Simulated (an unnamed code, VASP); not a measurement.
# SiO2: VASP beside the unnamed code

File INCAR:

```
PREC = Accurate ; ENCUT = 600
EDIFF = 1E-6 ; ISMEAR = 0
SIGMA = 0.02 ; LREAL = False
LASPH = True ; NELM = 80
ALGO = Normal ; ISIF = 3
LWAVE = False ; LCHARG = False
GGA = PE ; IBRION = 2
NSW = 100 ; EDIFFG = -0.005
```

The input KPOINTS:

```
Automatic mesh
0
Gamma
  6 6 4
```

POSCAR

```
SiO2
1.0
    5.0690738885      0.0000000000      0.0000000000
   -2.5345369442      4.3899467611      0.0000000000
    0.0000000000      0.0000000000      8.5584885400
Si O
4 8
Direct
    0.6666666700      0.3333333300      0.9371258000
    0.6666666700      0.3333333300      0.5628742000
    0.3333333300      0.6666666700      0.0628742000
    0.3333333300      0.6666666700      0.4371258000
    0.0000000000      0.4212587400      0.0000000000
    0.4212587400      0.4212587400      0.5000000000
    0.5787412600      0.0000000000      0.5000000000
    0.5787412600      0.5787412600      0.0000000000
    0.0000000000      0.5787412600      0.5000000000
    0.6666666700      0.3333333300      0.7500000000
    0.3333333300      0.6666666700      0.2500000000
    0.4212587400      0.0000000000      0.0000000000
```

Input for the unnamed code:

```yaml
crystal:
  lattice:
    - [5.0690738885, 0.0, 0.0]
    - [-2.5345369442, 4.3899467611, 0.0]
    - [0.0, 0.0, 8.55848854]
  atoms:
    - { symbol: Si, position: [0.66666667, 0.33333333, 0.9371258] }
    - { symbol: Si, position: [0.66666667, 0.33333333, 0.5628742] }
    - { symbol: Si, position: [0.33333333, 0.66666667, 0.0628742] }
    - { symbol: Si, position: [0.33333333, 0.66666667, 0.4371258] }
    - { symbol: O, position: [0.0, 0.42125874, 0.0] }
    - { symbol: O, position: [0.42125874, 0.42125874, 0.5] }
    - { symbol: O, position: [0.57874126, 0.0, 0.5] }
    - { symbol: O, position: [0.57874126, 0.57874126, 0.0] }
    - { symbol: O, position: [0.0, 0.57874126, 0.5] }
    - { symbol: O, position: [0.66666667, 0.33333333, 0.75] }
    - { symbol: O, position: [0.33333333, 0.66666667, 0.25] }
    - { symbol: O, position: [0.42125874, 0.0, 0.0] }
basis:
  ecutwfc: 420
kpoints:
  mp_grid: { grid: [6, 6, 4] }
hamiltonian:
  xc: pbe
scf:
  occupations: { method: gaussian, width: 0.02 }
output:
  forces: true
  stress: true
  eigenvalues: true
relax:
  adjacent_minimum: "off"
  f_tol: 0.005
  max_steps: 80
  cell: { stress_tol: 0.05 }
```

Alike in both runs: task relaxation of cell and atoms; functional PBE; k mesh 6 × 6 × 4; occupations gaussian, width 0.02 eV; no spin polarisation.

|  | VASP | unnamed code |
| --- | --- | --- |
| version | VASP 6.6.1 | unnamed code |
| potentials or method | VASP PAW PBE potentials, release 64 (Si, O) | scalar-relativistic, plane waves, PAW |
| plane-wave cutoff (eV) | 600 | 420 |
| valence electrons in the cell | 64 | 64 |

|  | VASP | unnamed code | unnamed code less VASP |
| --- | --- | --- | --- |
| gap on the k mesh at the Fermi level, each at its own relaxed structure (eV) | 5.46 | 5.46 | -0.004 |
| relaxed volume (Å³/atom) | 16.20 | 16.19 | -0.011 |
| relaxed length of the cell vector where the two differ most in proportion (Å) | 5.102 | 5.099 | -0.0023 |

How long it took:

- unnamed code: 59 s of wall time on 2 threads of an Arm Neoverse V2, started by `dft run input.yaml --threads 2 --pin off --max-ram 5120MiB --backend cpu --events-out ev --progress --plain --runs-dir out`.

Each run was timed once on a host shared with other jobs, which can slow it. The unnamed code's time covers its whole relaxation, of 8 steps. The unnamed code was a development build. These times show the scale of the cost.
